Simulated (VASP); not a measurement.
# Be2SeO4 (Pmn2_1) in VASP: single point with PBE

Aim: the single point of Be2SeO4 with PBE.

Program: VASP 6.6.1. These are calculated values, not measurements. Logs are shortened: lines on timing, memory, paths and dates and some standing lists are left out, and cuts for length are marked.

## Step 1: The cell of the first run

Symmetry: Pmn2_1, No. 31, orthorhombic system. Conventional cell: a = 5.706 Å, b = 6.244 Å, c = 4.576 Å, α = 90.00°, β = 90.00°, γ = 90.00°. Be (site symmetry 1) has 4 O at 1.50 to 1.79 Å within 2.0 Å. Within 2.3 Å of Se (site symmetry m) lie 3 O at 1.74 to 1.77 Å. O (site symmetry 1) has 2 Be at 1.73 to 1.74 Å and 1 Se at 1.74 Å within 2.3 Å. O (site symmetry m) has 1 Se at 1.77 Å and 2 Be at 1.79 Å within 2.3 Å. O (site symmetry m) has 2 Be at 1.50 Å within 2.0 Å.

## Step 2: Single point, PBE

INCAR reads:

```
PREC = Accurate
ENCUT = 600
EDIFF = 1E-6
ISMEAR = 0
SIGMA = 0.15
LREAL = False
LASPH = True
NELM = 120
ALGO = Normal
ISIF = 2
LWAVE = False
LCHARG = False
GGA = PE
NBANDS = 47
GGA_COMPAT = False
```

KPOINTS reads:

```
Automatic mesh
0
Gamma
  2 3 3
```

POSCAR reads:

```
Be2SeO4
1.0
    5.7061871939      0.0000000000      0.0000000000
    0.0000000000      6.2442711074      0.0000000000
    0.0000000000      0.0000000000      4.5762196081
Be Se O
4 2 8
Direct
    0.2796170991      0.6417029946      0.4923976199
    0.7203829009      0.6417029946      0.4923976199
    0.2203829009      0.3582970054      0.9923976199
    0.7796170991      0.3582970054      0.9923976199
    0.0000000000      0.7864615682     -0.0203108990
    0.5000000000      0.2135384318      0.4796891010
    0.7718948132      0.6201248360      0.8660605857
    0.2281051868      0.6201248360      0.8660605857
    0.0000000000      0.7244558719      0.3569235671
    0.0000000000      0.2360151845      0.9304709207
    0.7281051868      0.3798751640      0.3660605857
    0.2718948132      0.3798751640      0.3660605857
    0.5000000000      0.2755441281      0.8569235671
    0.5000000000      0.7639848155      0.4304709207
```

Potentials or basis: VASP PAW PBE potentials, release 64 (Be, Se, O).

The run is started by

```
$ cat potpaw_PBE.64/Be/POTCAR potpaw_PBE.64/Se/POTCAR potpaw_PBE.64/O/POTCAR > POTCAR
$ mpirun -np 1 vasp_std > vasp.out
```

OUTCAR:

```text
PREC = Accurate
   ENCUT = 600
   EDIFF = 1E-6
   ISMEAR = 0
   LREAL = False
   LASPH = True
   NELM = 120
   ISIF = 2
   GGA = PE

 ion  position               nearest neighbor table
   1  0.280  0.642  0.492-  14 1.50  12 1.73   8 1.74   9 1.79
   2  0.720  0.642  0.492-  14 1.50  11 1.73   7 1.74   9 1.79
   3  0.220  0.358  0.992-  10 1.50   8 1.73  12 1.74  13 1.79
   4  0.780  0.358  0.992-  10 1.50   7 1.73  11 1.74  13 1.79
   5  0.000  0.786  0.980-   7 1.74   8 1.74   9 1.77
   6  0.500  0.214  0.480-  11 1.74  12 1.74  13 1.77
   7  0.772  0.620  0.866-   4 1.73   2 1.74   5 1.74
   8  0.228  0.620  0.866-   3 1.73   1 1.74   5 1.74
   9  0.000  0.724  0.357-   5 1.77   2 1.79   1 1.79
  10  0.000  0.236  0.930-   3 1.50   4 1.50
  11  0.728  0.380  0.366-   2 1.73   4 1.74   6 1.74
  12  0.272  0.380  0.366-   1 1.73   3 1.74   6 1.74
  13  0.500  0.276  0.857-   6 1.77   4 1.79   3 1.79
  14  0.500  0.764  0.430-   1 1.50   2 1.50

  LATTYP: Found a simple orthorhombic cell.
 ALAT       =     4.5762196081
 B/A-ratio  =     1.2469216258
 C/A-ratio  =     1.3645042507

  Lattice vectors:

 A1 = (   0.0000000000,   0.0000000000,   4.5762196081)
 A2 = (   5.7061871939,   0.0000000000,   0.0000000000)
 A3 = (   0.0000000000,   6.2442711074,   0.0000000000)

Analysis of symmetry for initial positions (statically):
=====================================================================
 Subroutine PRICEL returns:
 Original cell was already a primitive cell.

 Routine SETGRP: Setting up the symmetry group for a
 simple orthorhombic supercell.

 Subroutine GETGRP returns: Found  4 space group operations
 (whereof  2 operations were pure point group operations)
 out of a pool of  8 trial point group operations.

The static configuration has the point symmetry C_1h.
 The point group associated with its full space group is C_2v.

Analysis of symmetry for dynamics (positions and initial velocities):
=====================================================================
 Subroutine PRICEL returns:
 Original cell was already a primitive cell.

 Routine SETGRP: Setting up the symmetry group for a
 simple orthorhombic supercell.

 Subroutine GETGRP returns: Found  4 space group operations
 (whereof  2 operations were pure point group operations)
 out of a pool of  8 trial point group operations.

The dynamic configuration has the point symmetry C_1h.
 The point group associated with its full space group is C_2v.

 Subroutine INISYM returns: Found  4 space group operations
 (whereof  2 operations are pure point group operations),
 and found     1 'primitive' translations

----------------------------------------------------------------------------------------

                                     Primitive cell

  volume of cell :     163.0552

  direct lattice vectors                    reciprocal lattice vectors
     5.706187194  0.000000000  0.000000000     0.175248369  0.000000000  0.000000000
     0.000000000  6.244271107  0.000000000     0.000000000  0.160146794  0.000000000
     0.000000000  0.000000000  4.576219608     0.000000000  0.000000000  0.218520981

  length of vectors
     5.706187194  6.244271107  4.576219608     0.175248369  0.160146794  0.218520981

  position of ions in fractional coordinates (direct lattice)
     0.279617099  0.641702995  0.492397620
     0.720382901  0.641702995  0.492397620
     0.220382901  0.358297005  0.992397620
     0.779617099  0.358297005  0.992397620
     0.000000000  0.786461568  0.979689101
     0.500000000  0.213538432  0.479689101
     0.771894813  0.620124836  0.866060586
     0.228105187  0.620124836  0.866060586
     0.000000000  0.724455872  0.356923567
     0.000000000  0.236015184  0.930470921
     0.728105187  0.379875164  0.366060586
     0.271894813  0.379875164  0.366060586
     0.500000000  0.275544128  0.856923567
     0.500000000  0.763984816  0.430470921

  ion indices of the primitive-cell ions
   primitive index   ion index
                 1           1
                 2           2
                 3           3
                 4           4
                 5           5
                 6           6
                 7           7
                 8           8
                 9           9
                10          10
                11          11
                12          12
                13          13
                14          14

----------------------------------------------------------------------------------------

 KPOINTS: Automatic mesh

Automatic generation of k-mesh.
 Grid dimensions read from file:
 generate k-points for:    2    3    3

 Generating k-lattice:

  Cartesian coordinates                     Fractional coordinates (reciprocal lattice)
     0.087624185  0.000000000  0.000000000     0.500000000  0.000000000  0.000000000
     0.000000000  0.053382265  0.000000000     0.000000000  0.333333333  0.000000000
     0.000000000  0.000000000  0.072840327     0.000000000  0.000000000  0.333333333

  Length of vectors
     0.087624185  0.053382265  0.072840327

  Shift w.r.t. Gamma in fractional coordinates (k-lattice)
     0.000000000  0.000000000  0.000000000

 Subroutine IBZKPT returns following result:
 ===========================================

 Found      8 irreducible k-points:

 Following reciprocal coordinates:
            Coordinates               Weight
  0.000000  0.000000  0.000000      1.000000
  0.500000  0.000000  0.000000      1.000000
  0.000000  0.333333  0.000000      2.000000
  0.500000  0.333333  0.000000      2.000000
  0.000000  0.000000  0.333333      2.000000
  0.500000  0.000000  0.333333      2.000000
  0.000000  0.333333  0.333333      4.000000
  0.500000  0.333333  0.333333      4.000000
   k-points           NKPTS =      8   k-points in BZ     NKDIM =      8   number of bands    NBANDS=     47
   number of dos      NEDOS =    301   number of ions     NIONS =     14
   total plane-waves  NPLWV =  96000
   dimension x,y,z NGX =    48 NGY =   50 NGZ =   40
   dimension x,y,z NGXF=    96 NGYF=  100 NGZF=   80
   ions per type =               4   2   8
   NGX,Y,Z   is equivalent  to a cutoff of  13.98, 13.31, 14.53 a.u.
   NGXF,Y,Z  is equivalent  to a cutoff of  27.97, 26.62, 29.06 a.u.
 SYSTEM =  unknown system
   PREC   = accura    normal or accurate (medium, high low for compatibility)
   ISTART =      0    job   : 0-new  1-cont  2-samecut
   ICHARG =      2    charge: 1-file 2-atom 10-const
   ISPIN  =      1    spin polarized calculation?
   LNONCOLLINEAR =      F non collinear calculations
   LSORBIT =      F    spin-orbit coupling
   LASPH  =      T    aspherical Exc in radial PAW
   ENCUT  =  600.0 eV  44.10 Ry    6.64 a.u.  11.40 12.47  9.14*2*pi/ulx,y,z
   NELM   =    120;   NELMIN=  2; NELMDL= -5     # of ELM steps
   EDIFF  = 0.1E-05   stopping-criterion for ELM
   LREAL  =      F    real-space projection
   EDIFFG = 0.1E-04   stopping-criterion for IOM
   NSW    =      0    number of steps for IOM
   IBRION =     -1    ionic relax: 0-MD 1-quasi-New 2-CG
   NFREE  =      0    steps in history (QN), initial steepest desc. (CG)
   ISIF   =      2    stress and relaxation
   ISYM   =      2    0-nonsym 1-usesym 2-fastsym
   POTIM  = 0.5000    time-step for ionic-motion
   TEBEG  =    0.0;   TEEND  =   0.0 temperature during run
   PSTRESS=    0.0 pullay stress
   NELECT =      68.0000    total number of electrons
   NUPDOWN=      -1.0000    fix difference up-down
   EMIN   =  10.00;   EMAX   =-10.00  energy-range for DOS
   EFERMI =   0.00;   METHOD = LEGACY
   ISMEAR =     0;   SIGMA  =   0.15  broadening in eV -4-tet -1-fermi 0-gaus
   EFERMI_NEDOS =   21; number of points for ismear=-14 and -15
   IALGO  =     38    algorithm
   IMIX   =      4    mixing-type and parameters
     AMIX     =   0.40;   BMIX     =  1.00
     AMIX_MAG =   1.60;   BMIX_MAG =  1.00
  volume/ion in A,a.u.               =      11.65        78.60
  Fermi-wavevector in a.u.,A,eV,Ry     =   1.223112  2.311347 20.354359  1.496003
  Thomas-Fermi vector in A             =   2.358235
   LORBIT       =      0    0 simple, 1 ext, 2 COOP (PROOUT), +10 PAW based schemes
   GGA     = PE    functional components
   LHFCALC =     F    Hartree Fock is set to
   AEXX    =    0.0000 exact exchange contribution
   IVDW    =     0    specifies the selected vdW correction
   LEPSILON=     F    determine dielectric tensor
   LRPA    =     F    only Hartree local field effects (RPA)
 non-spin polarized calculation
 Gauss-broadening in eV      SIGMA  =   0.15
  energy-cutoff  :      600.00
  volume of cell :      163.06
 maximum number of plane-waves:      5470
 NGX is ok and might be reduce to    48

 number of electron      68.0000017 magnetization

 Free energy of the ion-electron system (eV)
  ---------------------------------------------------
  ext. energy  EPLUGINS =         0.00000000
  ---------------------------------------------------
  free energy    TOTEN  =       -85.00656418 eV

  energy without entropy =      -85.00656418  energy(sigma->0) =      -85.00656418

 E-fermi :   2.9071     XC(G=0):  -9.3606

 val. band max:        2.1767753247   @ k =   0.5000   0.3333   0.3333
 cond. band min:       5.0784464884   @ k =   0.0000   0.0000   0.3333
 fundamental gap:      2.9016711637
 Fermi energy:         2.9070989398

 k-point     1 :       0.0000    0.0000    0.0000
  band No.  band energies     occupation
      1     -19.6795      2.00000
      2     -19.2686      2.00000
      3     -17.0752      2.00000
      4     -16.9317      2.00000
      5     -16.7253      2.00000
      6     -16.6215      2.00000
[... 38 lines left out ...]
     45      11.4354      0.00000
     46      11.7019      0.00000

 k-point     2 :       0.5000    0.0000    0.0000
  band No.  band energies     occupation
      1     -19.4726      2.00000
      2     -19.4726      2.00000
      3     -16.9094      2.00000
      4     -16.9094      2.00000
      5     -16.8063      2.00000
      6     -16.8063      2.00000
[... 38 lines left out ...]
     45      12.0213      0.00000
     46      12.0213      0.00000

 k-point     3 :       0.0000    0.3333    0.0000
  band No.  band energies     occupation
      1     -19.6666      2.00000
      2     -19.2809      2.00000
      3     -17.0734      2.00000
      4     -16.9293      2.00000
      5     -16.7285      2.00000
      6     -16.6237      2.00000
[... 38 lines left out ...]
     45      11.5866      0.00000
     46      12.0476      0.00000

 k-point     4 :       0.5000    0.3333    0.0000
  band No.  band energies     occupation
      1     -19.4701      2.00000
      2     -19.4701      2.00000
      3     -16.9115      2.00000
      4     -16.9115      2.00000
      5     -16.8085      2.00000
      6     -16.8085      2.00000
[... 38 lines left out ...]
     45      12.0635      0.00000
     46      12.0635      0.00000

 k-point     5 :       0.0000    0.0000    0.3333
  band No.  band energies     occupation
      1     -19.4299      2.00000
      2     -19.1851      2.00000
      3     -17.2137      2.00000
      4     -17.0591      2.00000
      5     -16.9631      2.00000
      6     -16.7360      2.00000
[... 38 lines left out ...]
     45      11.5235      0.00000
     46      11.6114      0.00000

 k-point     6 :       0.5000    0.0000    0.3333
  band No.  band energies     occupation
      1     -19.2896      2.00000
      2     -19.2896      2.00000
      3     -17.1959      2.00000
      4     -17.1959      2.00000
      5     -16.8357      2.00000
      6     -16.8357      2.00000
[... 38 lines left out ...]
     45      12.0407      0.00000
     46      12.0407      0.00000

 k-point     7 :       0.0000    0.3333    0.3333
  band No.  band energies     occupation
      1     -19.4210      2.00000
      2     -19.1904      2.00000
      3     -17.2133      2.00000
      4     -17.0634      2.00000
      5     -16.9621      2.00000
      6     -16.7370      2.00000
[... 38 lines left out ...]
     45      11.8322      0.00000
     46      12.0339      0.00000

 k-point     8 :       0.5000    0.3333    0.3333
  band No.  band energies     occupation
      1     -19.2874      2.00000
      2     -19.2873      2.00000
      3     -17.1933      2.00000
      4     -17.1917      2.00000
      5     -16.8424      2.00000
      6     -16.8406      2.00000
[... 38 lines left out ...]
     45      11.9497      0.00000
     46      12.1495      0.00000
 [bands above 46 left out]

------------------------ aborting loop because EDIFF is reached ----------------------------------------

  FORCE on cell =-STRESS in cart. coord.  units (eV):
  Direction    XX          YY          ZZ          XY          YZ          ZX
  --------------------------------------------------------------------------------------
  -------------------------------------------------------------------------------------
  Total        0.7056387      0.9580402      0.2532353      0.0000000      0.0000000      0.0000000
  in kB        6.9335928      9.4136855      2.4882858      0.0000000      0.0000000      0.0000000
  external PRESSURE =       6.2785214 kB  Pullay stress =       0.0000000 kB

 VOLUME and BASIS-vectors are now :
 -----------------------------------------------------------------------------
  energy-cutoff  :      600.00
  volume of cell :      163.06
      direct lattice vectors                 reciprocal lattice vectors
     5.706187194  0.000000000  0.000000000     0.175248369  0.000000000  0.000000000
     0.000000000  6.244271107  0.000000000     0.000000000  0.160146794  0.000000000
     0.000000000  0.000000000  4.576219608     0.000000000  0.000000000  0.218520981

 POSITION                                       TOTAL-FORCE (eV/Angst)
 -----------------------------------------------------------------------------------
      1.59555      4.00697      2.25332        -0.020322      0.023900      0.034158
      4.11064      4.00697      2.25332         0.020322      0.023900      0.034158
      1.25755      2.23730      4.54143         0.020322     -0.023900      0.034158
      4.44864      2.23730      4.54143        -0.020322     -0.023900      0.034158
      0.00000      4.91088      4.48327        -0.000000      0.237448      0.021944
      2.85309      1.33339      2.19516        -0.000000     -0.237448      0.021944
      4.40458      3.87223      3.96328        -0.114953     -0.156977     -0.069683
      1.30161      3.87223      3.96328         0.114953     -0.156977     -0.069683
      0.00000      4.52370      1.63336        -0.000000     -0.064276      0.108486
      0.00000      1.47374      4.25804        -0.000000      0.012014     -0.059380
      4.15470      2.37204      1.67517         0.114953      0.156977     -0.069683
      1.55148      2.37204      1.67517        -0.114953      0.156977     -0.069683
      2.85309      1.72057      3.92147        -0.000000      0.064276      0.108486
      2.85309      4.77053      1.96993        -0.000000     -0.012014     -0.059380
 -----------------------------------------------------------------------------------
    total drift:                                0.000000      0.000000     -0.000102

  FREE ENERGIE OF THE ION-ELECTRON SYSTEM (eV)
  ---------------------------------------------------
  free  energy   TOTEN  =       -85.0065641835 eV

  energy  without entropy=      -85.0065641835  energy(sigma->0) =      -85.00656418
```

Wall time 86 s (1 thread of Intel Xeon 8481C, shared host); peak memory 0.33 GiB.

What came out:

* Free energy: -85.0066 eV
* Pressure: 0.6 GPa
* Largest force: 0.238 eV/Å
* Band gap on the k mesh: 2.90 eV (least direct gap 2.99 eV)

Forces on the atoms (eV/Å):
```
Be  -0.020  0.024  0.034
Be   0.020  0.024  0.034
Be   0.020 -0.024  0.034
Be  -0.020 -0.024  0.034
Se   0.000  0.237  0.022
Se   0.000 -0.237  0.022
O   -0.115 -0.157 -0.070
O    0.115 -0.157 -0.070
O    0.000 -0.064  0.108
O    0.000  0.012 -0.059
O    0.115  0.157 -0.070
O   -0.115  0.157 -0.070
O    0.000  0.064  0.108
O    0.000 -0.012 -0.059
```

Caveat: the k points lie up to 0.55 Å⁻¹ apart. A k mesh can miss the band edges.
